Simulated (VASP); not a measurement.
# SrO (P6_3/mmc) in VASP: settings compared

SrO is run at these levels: r2SCAN, PBE, PBEsol, LDA; tasks: single point, relaxation of cell and atoms.

Program: VASP 6.6.1. These are calculated values, not measurements. Logs are shortened: lines on timing, memory, paths and dates and some standing lists are left out, and cuts for length are marked.

## Step 1: The cell of the first run

The structure is hexagonal, space group P6_3/mmc (No. 194). Conventional cell: a = 4.270 Å, b = 4.270 Å, c = 5.144 Å, α = 90.00°, β = 90.00°, γ = 120.00°. Within 3.3 Å of Sr (site symmetry -6m2) lie 5 O at 2.47 to 2.57 Å. O (site symmetry -6m2) has 5 Sr at 2.47 to 2.57 Å within 3.3 Å.

## Step 2: Single point, r2SCAN

Contents of POSCAR:

```
SrO
1.0
    4.2700252752      0.0000000000      0.0000000000
   -2.1350126376      3.6979503631      0.0000000000
    0.0000000000      0.0000000000      5.1444569814
Sr O
2 2
Direct
    0.3333333333      0.6666666667      0.2500000000
    0.6666666667      0.3333333333      0.7500000000
    0.6666666667      0.3333333333      0.2500000000
    0.3333333333      0.6666666667      0.7500000000
```

Contents of INCAR.step1:

```
PREC = Accurate ; ENCUT = 520
ISMEAR = -1 ; SIGMA = 0.02
LREAL = F ; LASPH = T
NELM = 80 ; NBANDS = 24
GGA = PE ; ALGO = Normal
EDIFF = 1E-4 ; LWAVE = T
LCHARG = F
```

Contents of INCAR.step2:

```
PREC = Accurate ; ENCUT = 520
EDIFF = 1E-6 ; ISMEAR = -1
SIGMA = 0.02 ; LREAL = F
LASPH = T ; NELM = 80
ALGO = Normal ; ISIF = 2
LWAVE = F ; LCHARG = F
METAGGA = R2SCAN ; LMIXTAU = T
NBANDS = 24 ; ISTART = 1
```

Contents of KPOINTS:

```
regular mesh
0
Gamma
  6 6 4
```

Potentials or basis: VASP PAW PBE potentials, release 64 (Sr_sv, O).

Run with:

```console
cat potpaw_PBE.64/Sr_sv/POTCAR potpaw_PBE.64/O/POTCAR > POTCAR
cp INCAR.step1 INCAR
mpirun -np 1 vasp_std > vasp.out
cp INCAR.step2 INCAR
mpirun -np 1 vasp_std > vasp.out
```

OUTCAR:

```text
PREC = Accurate
   ENCUT = 520
   EDIFF = 1E-6
   ISMEAR = -1
   LREAL = F
   LASPH = T
   NELM = 80
   ISIF = 2
   METAGGA = R2SCAN
   ISTART = 1

 ion  position               nearest neighbor table
   1  0.333  0.667  0.250-   3 2.47   3 2.47   3 2.47   4 2.57   4 2.57   2 3.56   2 3.56   2 3.56
                             2 3.56   2 3.56   2 3.56
   2  0.667  0.333  0.750-   4 2.47   4 2.47   4 2.47   3 2.57   3 2.57   1 3.56   1 3.56   1 3.56
                             1 3.56   1 3.56   1 3.56
   3  0.667  0.333  0.250-   1 2.47   1 2.47   1 2.47   2 2.57   2 2.57
   4  0.333  0.667  0.750-   2 2.47   2 2.47   2 2.47   1 2.57   1 2.57

  LATTYP: Found a hexagonal cell.
 ALAT       =     4.2700252752
 C/A-ratio  =     1.2047837307

  Lattice vectors:

 A1 = (   4.2700252752,   0.0000000000,   0.0000000000)
 A2 = (  -2.1350126376,   3.6979503631,   0.0000000000)
 A3 = (   0.0000000000,   0.0000000000,   5.1444569814)

Analysis of symmetry for initial positions (statically):
=====================================================================
 Subroutine PRICEL returns:
 Original cell was already a primitive cell.

 Routine SETGRP: Setting up the symmetry group for a
 hexagonal supercell.

 Subroutine GETGRP returns: Found 24 space group operations
 (whereof 12 operations were pure point group operations)
 out of a pool of 24 trial point group operations.

The static configuration has the point symmetry D_3d.
 The point group associated with its full space group is D_6h.

Analysis of symmetry for dynamics (positions and initial velocities):
=====================================================================
 Subroutine PRICEL returns:
 Original cell was already a primitive cell.

 Routine SETGRP: Setting up the symmetry group for a
 hexagonal supercell.

 Subroutine GETGRP returns: Found 24 space group operations
 (whereof 12 operations were pure point group operations)
 out of a pool of 24 trial point group operations.

The dynamic configuration has the point symmetry D_3d.
 The point group associated with its full space group is D_6h.

 Subroutine INISYM returns: Found 24 space group operations
 (whereof 12 operations are pure point group operations),
 and found     1 'primitive' translations

----------------------------------------------------------------------------------------

                                     Primitive cell

  volume of cell :      81.2327

  direct lattice vectors                    reciprocal lattice vectors
     4.270025275  0.000000000  0.000000000     0.234190651  0.135210036  0.000000000
    -2.135012638  3.697950363  0.000000000     0.000000000  0.270420071  0.000000000
     0.000000000  0.000000000  5.144456981     0.000000000  0.000000000  0.194383976

  length of vectors
     4.270025275  4.270025275  5.144456981     0.270420071  0.270420071  0.194383976

  position of ions in fractional coordinates (direct lattice)
     0.333333333  0.666666667  0.250000000
     0.666666667  0.333333333  0.750000000
     0.666666667  0.333333333  0.250000000
     0.333333333  0.666666667  0.750000000

  ion indices of the primitive-cell ions
   primitive index   ion index
                 1           1
                 2           2
                 3           3
                 4           4

----------------------------------------------------------------------------------------

 KPOINTS: regular mesh

Automatic generation of k-mesh.
 Grid dimensions read from file:
 generate k-points for:    6    6    4

 Generating k-lattice:

  Cartesian coordinates                     Fractional coordinates (reciprocal lattice)
     0.039031775  0.022535006  0.000000000     0.166666667  0.000000000  0.000000000
     0.000000000  0.045070012  0.000000000     0.000000000  0.166666667  0.000000000
     0.000000000  0.000000000  0.048595994     0.000000000  0.000000000  0.250000000

  Length of vectors
     0.045070012  0.045070012  0.048595994

  Shift w.r.t. Gamma in fractional coordinates (k-lattice)
     0.000000000  0.000000000  0.000000000

 Subroutine IBZKPT returns following result:
 ===========================================

 Found     21 irreducible k-points:

 Following reciprocal coordinates:
            Coordinates               Weight
  0.000000  0.000000  0.000000      1.000000
  0.166667  0.000000  0.000000      6.000000
  0.333333  0.000000  0.000000      6.000000
  0.500000  0.000000  0.000000      3.000000
  0.166667  0.166667  0.000000      6.000000
  0.333333  0.166667  0.000000     12.000000
[... 13 lines left out ...]
  0.333333  0.166667  0.500000     12.000000
  0.333333  0.333333  0.500000      2.000000
   k-points           NKPTS =     21   k-points in BZ     NKDIM =     21   number of bands    NBANDS=     24
   number of dos      NEDOS =    301   number of ions     NIONS =      4
   total plane-waves  NPLWV =  40960
   dimension x,y,z NGX =    32 NGY =   32 NGZ =   40
   dimension x,y,z NGXF=    64 NGYF=   64 NGZF=   80
   ions per type =               2   2
   NGX,Y,Z   is equivalent  to a cutoff of  12.46, 12.46, 12.93 a.u.
   NGXF,Y,Z  is equivalent  to a cutoff of  24.92, 24.92, 25.85 a.u.
 SYSTEM =  unknown system
   PREC   = accura    normal or accurate (medium, high low for compatibility)
   ISTART =      1    job   : 0-new  1-cont  2-samecut
   ICHARG =      0    charge: 1-file 2-atom 10-const
   ISPIN  =      1    spin polarized calculation?
   LNONCOLLINEAR =      F non collinear calculations
   LSORBIT =      F    spin-orbit coupling
   LASPH  =      T    aspherical Exc in radial PAW
   ENCUT  =  520.0 eV  38.22 Ry    6.18 a.u.   7.94  7.94  9.57*2*pi/ulx,y,z
   NELM   =     80;   NELMIN=  2; NELMDL=  0     # of ELM steps
   EDIFF  = 0.1E-05   stopping-criterion for ELM
   LREAL  =      F    real-space projection
   EDIFFG = 0.1E-04   stopping-criterion for IOM
   NSW    =      0    number of steps for IOM
   IBRION =     -1    ionic relax: 0-MD 1-quasi-New 2-CG
   NFREE  =      0    steps in history (QN), initial steepest desc. (CG)
   ISIF   =      2    stress and relaxation
   ISYM   =      2    0-nonsym 1-usesym 2-fastsym
   POTIM  = 0.5000    time-step for ionic-motion
   TEBEG  =    0.0;   TEEND  =   0.0 temperature during run
   PSTRESS=    0.0 pullay stress
   NELECT =      32.0000    total number of electrons
   NUPDOWN=      -1.0000    fix difference up-down
   EMIN   =  10.00;   EMAX   =-10.00  energy-range for DOS
   EFERMI =   0.00;   METHOD = LEGACY
   ISMEAR =    -1;   SIGMA  =   0.02  broadening in eV -4-tet -1-fermi 0-gaus
   EFERMI_NEDOS =   21; number of points for ismear=-14 and -15
   IALGO  =     38    algorithm
   IMIX   =      4    mixing-type and parameters
     AMIX     =   0.40;   BMIX     =  1.00
     AMIX_MAG =   1.60;   BMIX_MAG =  1.00
  volume/ion in A,a.u.               =      20.31       137.05
  Fermi-wavevector in a.u.,A,eV,Ry     =   1.200092  2.267845 19.595387  1.440220
  Thomas-Fermi vector in A             =   2.335937
   LORBIT       =      0    0 simple, 1 ext, 2 COOP (PROOUT), +10 PAW based schemes
   METAGGA = R2SCAN    functional components
   LHFCALC =     F    Hartree Fock is set to
   AEXX    =    0.0000 exact exchange contribution
   IVDW    =     0    specifies the selected vdW correction
   LEPSILON=     F    determine dielectric tensor
   LRPA    =     F    only Hartree local field effects (RPA)
 non-spin polarized calculation
  energy-cutoff  :      520.00
  volume of cell :       81.23
 maximum number of plane-waves:      2208
 NGX is ok and might be reduce to    32

 number of electron      32.0000008 magnetization

 Free energy of the ion-electron system (eV)
  ---------------------------------------------------
  ext. energy  EPLUGINS =         0.00000000
  ---------------------------------------------------
  free energy    TOTEN  =       -53.76384767 eV

  energy without entropy =      -53.76384767  energy(sigma->0) =      -53.76384767

 E-fermi :   0.9691     XC(G=0):  -9.4853

 val. band max:        0.4544722993   @ k =   0.0000   0.0000   0.0000
 cond. band min:       3.4765748149   @ k =   0.0000   0.0000   0.0000
 fundamental gap:      3.0221025156
 Fermi energy:         0.9690755134

 k-point     1 :       0.0000    0.0000    0.0000
  band No.  band energies     occupation
      1     -33.0183      2.00000
      2     -32.8479      2.00000
      3     -15.5450      2.00000
      4     -15.5274      2.00000
      5     -14.9263      2.00000
      6     -14.5312      2.00000
[... 16 lines left out ...]
     23       9.6619      0.00000
     24       9.9071      0.00000

 k-point     2 :       0.1667    0.0000    0.0000
  band No.  band energies     occupation
      1     -33.0035      2.00000
      2     -32.8532      2.00000
      3     -15.8903      2.00000
      4     -15.8307      2.00000
      5     -14.8718      2.00000
      6     -14.5685      2.00000
[... 16 lines left out ...]
     23       9.5680      0.00000
     24       9.6353      0.00000

 k-point     3 :       0.3333    0.0000    0.0000
  band No.  band energies     occupation
      1     -32.9681      2.00000
      2     -32.8696      2.00000
      3     -16.3138      2.00000
      4     -16.2407      2.00000
      5     -14.7326      2.00000
      6     -14.6360      2.00000
[... 16 lines left out ...]
     23       9.3484      0.00000
     24       9.8989      0.00000
[... 433 lines left out ...]
 k-point    20 :       0.3333    0.1667    0.5000
  band No.  band energies     occupation
      1     -32.9121      2.00000
      2     -32.9121      2.00000
      3     -16.7964      2.00000
      4     -16.7964      2.00000
      5     -14.5036      2.00000
      6     -14.5036      2.00000
[... 16 lines left out ...]
     23      10.2411      0.00000
     24      10.2411      0.00000

 k-point    21 :       0.3333    0.3333    0.5000
  band No.  band energies     occupation
      1     -32.9096      2.00000
      2     -32.9096      2.00000
      3     -16.8519      2.00000
      4     -16.8519      2.00000
      5     -14.5543      2.00000
      6     -14.5543      2.00000
[... 16 lines left out ...]
     23      10.3981      0.00000
     24      10.3981      0.00000

------------------------ aborting loop because EDIFF is reached ----------------------------------------

  FORCE on cell =-STRESS in cart. coord.  units (eV):
  Direction    XX          YY          ZZ          XY          YZ          ZX
  --------------------------------------------------------------------------------------
  -------------------------------------------------------------------------------------
  Total        0.2412008      0.2412008      0.2423236      0.0000000     -0.0000000      0.0000000
  in kB        4.7572746      4.7572746      4.7794201      0.0000000     -0.0000000      0.0000000
  external PRESSURE =       4.7646564 kB  Pullay stress =       0.0000000 kB

 VOLUME and BASIS-vectors are now :
 -----------------------------------------------------------------------------
  energy-cutoff  :      520.00
  volume of cell :       81.23
      direct lattice vectors                 reciprocal lattice vectors
     4.270025275  0.000000000  0.000000000     0.234190651  0.135210036  0.000000000
    -2.135012638  3.697950363  0.000000000     0.000000000  0.270420071  0.000000000
     0.000000000  0.000000000  5.144456981     0.000000000  0.000000000  0.194383976

 POSITION                                       TOTAL-FORCE (eV/Angst)
 -----------------------------------------------------------------------------------
     -0.00000      2.46530      1.28611         0.000000     -0.000000     -0.000000
      2.13501      1.23265      3.85834        -0.000000      0.000000     -0.000000
      2.13501      1.23265      1.28611        -0.000000     -0.000000      0.000000
     -0.00000      2.46530      3.85834        -0.000000      0.000000      0.000000
 -----------------------------------------------------------------------------------
    total drift:                               -0.000000      0.000000     -0.000000

  FREE ENERGIE OF THE ION-ELECTRON SYSTEM (eV)
  ---------------------------------------------------
  free  energy   TOTEN  =       -53.7638476743 eV

  energy  without entropy=      -53.7638476743  energy(sigma->0) =      -53.76384767
```

It took 51 s on 1 thread of Intel Xeon 6975P-C (Granite Rapids), shared host; peak memory 0.22 GiB.

What came out:

| Item | Value |
| --- | --- |
| Free energy | -53.7638 eV |
| Pressure | 0.5 GPa |
| Band gap on the k mesh | 3.02 eV |

Caveat: the PAW data sets were made with another functional, which shifts forces and pressure a little.

## Step 3: Relaxation of cell and atoms, PBE

This run uses another cell than the first one, of 19.05 Å³/atom.

Contents of INCAR:

```
SYSTEM = SrO
  PREC = Accurate
  ENCUT = 600
  EDIFF = 1E-7
  ISMEAR = -1
  SIGMA = 0.02
  LREAL = .FALSE.
  LASPH = .TRUE.
  NELM = 80
  ALGO = Normal
  ISIF = 3
  LWAVE = .FALSE.
  LCHARG = .FALSE.
  GGA = PE
  IBRION = 2
  NSW = 80
  EDIFFG = -0.005
```

Contents of KPOINTS:

```
Automatic mesh
0
G
  6 6 4
  0 0 0
```

Contents of POSCAR:

```
SrO
1.0
    4.1287807718      0.0000000000      0.0000000000
   -2.0643903859      3.5756290350      0.0000000000
    0.0000000000      0.0000000000      5.1607017000
Sr O
2 2
Direct
    0.3333333333      0.6666666667      0.2500000000
    0.6666666667      0.3333333333      0.7500000000
    0.6666666667      0.3333333333      0.2500000000
    0.3333333333      0.6666666667      0.7500000000
```

Potentials or basis: VASP PAW PBE potentials, release 64 (Sr_sv, O).

Run with:

```console
cat potpaw_PBE.64/Sr_sv/POTCAR potpaw_PBE.64/O/POTCAR > POTCAR
mpirun -np 1 vasp_std > vasp.out
```

It took 98 s on 1 thread of Intel Xeon 6975P-C (Granite Rapids), shared host; peak memory 0.25 GiB.

It converged, with:

* Free energy: -23.9034 eV
* Relaxed volume: 20.79 Å³/atom
* Relaxed cell: a = 4.300 Å, b = 4.300 Å, c = 5.194 Å, α = 90.00°, β = 90.00°, γ = 120.00°
* Space group after relaxing (to 0.1 Å): P6_3/mmc (No. 194)
* Energy gained by relaxing: 41.3 meV/atom
* Ionic steps: 6
* Pressure after relaxing: 0.0 GPa
* Band gap on the k mesh: 2.57 eV

The path:
```
step  energy change (eV)  largest force (eV/Å)  pressure (GPa)  volume (Å³)
   1              0.0000                0.0000            7.26        76.19
   2             -0.1420                0.0000           -2.23        86.08
   3             -0.1605                0.0000           -0.17        83.32
   4             -0.1604                0.0000           -0.29        83.47
   5             -0.1644                0.0000           -0.14        83.28
   6             -0.1652                0.0000           -0.01        83.15
```

Final structure:
```
CELL_PARAMETERS angstrom
4.29950 0.00000 0.00000
-2.14975 3.72348 0.00000
0.00000 0.00000 5.19412
ATOMIC_POSITIONS crystal
Sr 0.33333 0.66667 0.25000
Sr 0.66667 0.33333 0.75000
O 0.66667 0.33333 0.25000
O 0.33333 0.66667 0.75000
```

Levels at points of the mesh, in eV from the valence-band top:
```csv
k point,band 13,band 14,band 15,band 16,band 17,band 18,band 19,band 20
"(0.00, 0.00, 0.00)",-0.87,-0.87,-0.37,0.00,2.57,6.08,6.08,7.00
"(0.50, 0.00, 0.00)",-0.38,-0.38,-0.34,-0.26,4.26,4.80,5.04,6.99
"(0.00, 0.00, 0.50)",-1.06,-1.06,-1.06,-1.06,4.27,4.27,7.75,7.75
"(0.50, 0.00, 0.50)",-0.87,-0.87,-0.43,-0.43,4.88,4.88,7.30,7.30
```

## Step 4: Relaxation of cell and atoms, PBEsol

This run uses another cell than the first one, of 20.66 Å³/atom.

Contents of INCAR:

```
SYSTEM = SrO
ALGO = Normal
EDIFF = 1E-7
EDIFFG = -0.005
ENCUT = 600
GGA = PS
IBRION = 2
ISIF = 3
ISMEAR = -1
LASPH = .TRUE.
LCHARG = .FALSE.
LREAL = .FALSE.
LWAVE = .FALSE.
NELM = 60
NSW = 80
PREC = Accurate
SIGMA = 0.02
```

Contents of KPOINTS:

```
k-points
0
G
  6 6 4
  0 0 0
```

Contents of POSCAR:

```
SrO
1.0
    4.2901822641      0.0000000000      0.0000000000
   -2.1450911321      3.7154068276      0.0000000000
    0.0000000000      0.0000000000      5.1846476666
Sr O
2 2
Direct
    0.3333333333      0.6666666667      0.2500000000
    0.6666666667      0.3333333333      0.7500000000
    0.6666666667      0.3333333333      0.2500000000
    0.3333333333      0.6666666667      0.7500000000
```

Run with:

```console
cat potpaw_PBE.64/Sr_sv/POTCAR potpaw_PBE.64/O/POTCAR > POTCAR
mpirun -np 1 vasp_std > vasp.out
```

Run time: 62 s. Hardware: 1 thread of Intel Xeon 6975P-C (Granite Rapids), shared host; peak memory 0.24 GiB.

It converged, with:

```
Free energy                           : -24.9878 eV
Relaxed volume                        : 19.97 Å³/atom
Relaxed cell                          : a = 4.245 Å, b = 4.245 Å, c = 5.119 Å, α = 90.00°, β = 90.00°, γ = 120.00°
Space group after relaxing (to 0.1 Å) : P6_3/mmc (No. 194)
Energy gained by relaxing             : 5.4 meV/atom
Ionic steps                           : 3
Pressure after relaxing               : 0.0 GPa
Band gap on the k mesh                : 2.57 eV
```

Step by step:
| step | energy change (eV) | largest force (eV/Å) | pressure (GPa) | volume (Å³) |
| --- | --- | --- | --- | --- |
| 1 | 0.0000 | 0.0000 | -2.40 | 82.64 |
| 2 | -0.0192 | 0.0000 | 0.86 | 79.00 |
| 3 | -0.0216 | 0.0000 | 0.00 | 79.87 |

Final structure:
```
Sr O
1.0
     4.24461    0.00000    0.00000
    -2.12231    3.67594    0.00000
     0.00000    0.00000    5.11883
Sr O
2 2
Direct
  0.33333 0.66667 0.25000
  0.66667 0.33333 0.75000
  0.66667 0.33333 0.25000
  0.33333 0.66667 0.75000
```

Levels at points of the mesh, in eV from the valence-band top:
```csv
k point,band 14,band 15,band 16,band 17,band 18,band 19
"(0.00, 0.00, 0.00)",-0.92,-0.30,0.00,2.57,6.10,6.10
"(0.50, 0.00, 0.00)",-0.35,-0.35,-0.28,4.24,4.77,5.01
"(0.00, 0.00, 0.50)",-1.13,-1.13,-1.13,4.29,4.29,7.92
"(0.50, 0.00, 0.50)",-0.94,-0.44,-0.44,4.88,4.88,7.42
```

Caveat: the PAW data sets were made with another functional, which shifts forces and pressure a little.

(Continued in part 2 of 2.)
